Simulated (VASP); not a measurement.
# TiO2 (I4_1/amd) in VASP: single point with PBE

Aim: the single point of TiO2 with PBE.

All numbers are computed with VASP 6.6.1; they aren't measurements. Logs are shortened: lines on timing, memory, paths and dates and some standing lists are left out, and cuts for length are marked.

**1. The cell of the first run**

The structure is tetragonal, space group I4_1/amd (No. 141). Conventional cell: a = 3.799 Å, b = 3.799 Å, c = 9.698 Å, α = 90.00°, β = 90.00°, γ = 90.00°. Ti (site symmetry -4m2) has 6 O at 1.95 to 2.00 Å within 2.6 Å. Within 2.6 Å of O (site symmetry 2mm) lie 3 Ti at 1.95 to 2.00 Å and 2 O at 2.47 Å.

**2. Single point, PBE**

The input, INCAR:

```
PREC = Accurate
ENCUT = 600
EDIFF = 1E-6
ISMEAR = 0
SIGMA = 0.02
LREAL = False
LASPH = True
NELM = 120
ALGO = Normal
ISIF = 2
LWAVE = False
LCHARG = True
GGA = PE
LELF = True
LVHAR = True
NBANDS = 33
GGA_COMPAT = False
```

The input, KPOINTS:

```
regular mesh
0
Gamma
  10 10 10
```

The input, POSCAR:

```
TiO2
1.0
   -1.8996409910      1.8996409910      4.8489443655
    1.8996409910     -1.8996409910      4.8489443655
    1.8996409910      1.8996409910     -4.8489443655
Ti O
2 4
Direct
    0.0000000000      0.0000000000      0.0000000000
    0.7500000000      0.2500000000      0.5000000000
    0.2064996985      0.2064996985      0.0000000000
    0.9564996985      0.4564996985      0.5000000000
    0.5435003015      0.0435003015      0.5000000000
    0.7935003015      0.7935003015      0.0000000000
```

Potentials or basis: VASP PAW PBE potentials, release 64 (Ti_sv, O).

Run with:

```sh
cat potpaw_PBE.64/Ti_sv/POTCAR potpaw_PBE.64/O/POTCAR > POTCAR
mpirun -np 1 vasp_std > vasp.out
```

OUTCAR:

```text
PREC = Accurate
   ENCUT = 600
   EDIFF = 1E-6
   ISMEAR = 0
   LREAL = False
   LASPH = True
   NELM = 120
   ISIF = 2
   GGA = PE

 ion  position               nearest neighbor table
   1  0.000  0.000  0.000-   5 1.95   4 1.95   5 1.95   4 1.95   3 2.00   6 2.00
   2  0.750  0.250  0.500-   6 1.95   3 1.95   6 1.95   3 1.95   4 2.00   5 2.00
   3  0.206  0.206  0.000-   2 1.95   2 1.95   1 2.00
   4  0.956  0.456  0.500-   1 1.95   1 1.95   2 2.00
   5  0.544  0.044  0.500-   1 1.95   1 1.95   2 2.00
   6  0.794  0.794  0.000-   2 1.95   2 1.95   1 2.00

  LATTYP: Found a body centered tetragonal cell.
 ALAT       =     3.7992819820
 C/A-ratio  =     2.5525582931

  Lattice vectors:

 A1 = (  -1.8996409910,   1.8996409910,   4.8489443655)
 A2 = (   1.8996409910,  -1.8996409910,   4.8489443655)
 A3 = (   1.8996409910,   1.8996409910,  -4.8489443655)

Analysis of symmetry for initial positions (statically):
=====================================================================
 Subroutine PRICEL returns:
 Original cell was already a primitive cell.

 Routine SETGRP: Setting up the symmetry group for a
 body centered tetragonal supercell.

 Subroutine GETGRP returns: Found 16 space group operations
 (whereof  8 operations were pure point group operations)
 out of a pool of 16 trial point group operations.

The static configuration has the point symmetry D_2d.
 The point group associated with its full space group is D_4h.

Analysis of symmetry for dynamics (positions and initial velocities):
=====================================================================
 Subroutine PRICEL returns:
 Original cell was already a primitive cell.

 Routine SETGRP: Setting up the symmetry group for a
 body centered tetragonal supercell.

 Subroutine GETGRP returns: Found 16 space group operations
 (whereof  8 operations were pure point group operations)
 out of a pool of 16 trial point group operations.

The dynamic configuration has the point symmetry D_2d.
 The point group associated with its full space group is D_4h.

 Subroutine INISYM returns: Found 16 space group operations
 (whereof  8 operations are pure point group operations),
 and found     1 'primitive' translations

----------------------------------------------------------------------------------------

                                     Primitive cell

[... 100 lines left out ...]
   EDIFFG = 0.1E-04   stopping-criterion for IOM
   NSW    =      0    number of steps for IOM
   IBRION =     -1    ionic relax: 0-MD 1-quasi-New 2-CG
   NFREE  =      0    steps in history (QN), initial steepest desc. (CG)
   ISIF   =      2    stress and relaxation
   ISYM   =      2    0-nonsym 1-usesym 2-fastsym
   POTIM  = 0.5000    time-step for ionic-motion
   TEBEG  =    0.0;   TEEND  =   0.0 temperature during run
   PSTRESS=    0.0 pullay stress
   NELECT =      48.0000    total number of electrons
   NUPDOWN=      -1.0000    fix difference up-down
   EMIN   =  10.00;   EMAX   =-10.00  energy-range for DOS
   EFERMI =   0.00;   METHOD = LEGACY
   ISMEAR =     0;   SIGMA  =   0.02  broadening in eV -4-tet -1-fermi 0-gaus
   EFERMI_NEDOS =   21; number of points for ismear=-14 and -15
   IALGO  =     38    algorithm
   IMIX   =      4    mixing-type and parameters
     AMIX     =   0.40;   BMIX     =  1.00
     AMIX_MAG =   1.60;   BMIX_MAG =  1.00
  volume/ion in A,a.u.               =      11.67        78.72
  Fermi-wavevector in a.u.,A,eV,Ry     =   1.443683  2.728165 28.357541  2.084220
  Thomas-Fermi vector in A             =   2.562063
   LORBIT       =      0    0 simple, 1 ext, 2 COOP (PROOUT), +10 PAW based schemes
   GGA     = PE    functional components
   LHFCALC =     F    Hartree Fock is set to
   AEXX    =    0.0000 exact exchange contribution
   IVDW    =     0    specifies the selected vdW correction
   LEPSILON=     F    determine dielectric tensor
   LRPA    =     F    only Hartree local field effects (RPA)
 non-spin polarized calculation
 Gauss-broadening in eV      SIGMA  =   0.02
  energy-cutoff  :      600.00
  volume of cell :       69.99
 maximum number of plane-waves:      2363
 NGX is ok and might be reduce to    48

 number of electron      47.9999998 magnetization

 Free energy of the ion-electron system (eV)
  ---------------------------------------------------
  ext. energy  EPLUGINS =         0.00000000
  ---------------------------------------------------
  free energy    TOTEN  =       -53.87334996 eV

  energy without entropy =      -53.87334996  energy(sigma->0) =      -53.87334996

 E-fermi :   3.3668     XC(G=0): -10.5921

 val. band max:        3.1401309892   @ k =  -0.4000   0.4000   0.0000
 cond. band min:       5.2520081171   @ k =   0.0000   0.0000   0.0000
 fundamental gap:      2.1118771279
 Fermi energy:         3.3667953755

 k-point     1 :       0.0000    0.0000    0.0000
  band No.  band energies     occupation
      1     -53.3167      2.00000
      2     -53.2656      2.00000
      3     -29.7456      2.00000
      4     -29.5271      2.00000
      5     -29.5271      2.00000
      6     -29.4657      2.00000
[... 853 lines left out ...]
     32       9.4168      0.00000
     33      10.2955      0.00000

 [... further k-points ...]

------------------------ aborting loop because EDIFF is reached ----------------------------------------

  FORCE on cell =-STRESS in cart. coord.  units (eV):
  Direction    XX          YY          ZZ          XY          YZ          ZX
  --------------------------------------------------------------------------------------
  -------------------------------------------------------------------------------------
  Total        0.1781524      0.1781524      0.2133691      0.0000000     -0.0000000      0.0000000
  in kB        4.0780446      4.0780446      4.8841821      0.0000000     -0.0000000      0.0000000
  external PRESSURE =       4.3467571 kB  Pullay stress =       0.0000000 kB

 VOLUME and BASIS-vectors are now :
 -----------------------------------------------------------------------------
  energy-cutoff  :      600.00
  volume of cell :       69.99
      direct lattice vectors                 reciprocal lattice vectors
    -1.899640991  1.899640991  4.848944366     0.000000000  0.263207628  0.103115227
     1.899640991 -1.899640991  4.848944366     0.263207628  0.000000000  0.103115227
     1.899640991  1.899640991 -4.848944366     0.263207628  0.263207628  0.000000000

 POSITION                                       TOTAL-FORCE (eV/Angst)
 -----------------------------------------------------------------------------------
      0.00000      0.00000      0.00000        -0.000000     -0.000000      0.000000
      0.00000      1.89964      2.42447        -0.000000     -0.000000      0.000000
      0.00000      0.00000      2.00261         0.000000     -0.000000      0.015838
      0.00000      1.89964      4.42708        -0.000000      0.000000      0.015838
      0.00000      1.89964      0.42186        -0.000000      0.000000     -0.015838
      0.00000      0.00000      7.69528         0.000000     -0.000000     -0.015838
 -----------------------------------------------------------------------------------
    total drift:                               -0.000000      0.000000     -0.000000

  FREE ENERGIE OF THE ION-ELECTRON SYSTEM (eV)
  ---------------------------------------------------
  free  energy   TOTEN  =       -53.8733499624 eV

  energy  without entropy=      -53.8733499624  energy(sigma->0) =      -53.87334996
```

stdout:

```text
POSCAR found type information on POSCAR TiO
 POSCAR found :  2 types and       6 ions
 scaLAPACK will be used
 LDA part: xc-table for (Slater+PW92), standard interpolation
 POSCAR, INCAR and KPOINTS ok, starting setup
 FFT: planning ... GRIDC
 FFT: planning ... GRID_SOFT
 FFT: planning ... GRID
 WAVECAR not read
 entering main loop
```

Run time: 15 min. Hardware: 1 thread of Oxide Virtual Turin-like, shared host; peak memory 0.43 GiB.

What came out:

| Property | Result |
| --- | --- |
| Free energy | -53.8733 eV |
| Pressure | 0.4 GPa |
| Largest force | 0.016 eV/Å |
| Band gap on the k mesh | 2.11 eV (least direct gap 2.41 eV) |

Forces on the atoms (eV/Å):
```
Ti   0.000  0.000  0.000
Ti   0.000  0.000  0.000
O    0.000  0.000  0.016
O    0.000  0.000  0.016
O    0.000  0.000 -0.016
O    0.000  0.000 -0.016
```

Stress tensor (GPa, compression positive):
```
0.41 0.00 0.00
0.00 0.41 0.00
0.00 0.00 0.49
```

Levels at points of the mesh, in eV from the valence-band top:
```tsv
k point	band 21	band 22	band 23	band 24	band 25	band 26	band 27	band 28
(0.00, 0.00, 0.00)	-0.79	-0.78	-0.41	-0.41	2.11	2.78	3.97	3.97
(0.50, 0.00, 0.00)	-1.88	-0.87	-0.84	-0.63	3.19	3.46	3.51	3.52
(0.50, 0.50, 0.00)	-1.97	-1.97	-0.04	-0.04	3.21	3.21	3.69	3.69
(0.50, 0.50, 0.50)	-1.23	-1.23	-0.09	-0.09	2.43	2.43	3.69	3.69
```

A k mesh can miss the band edges.
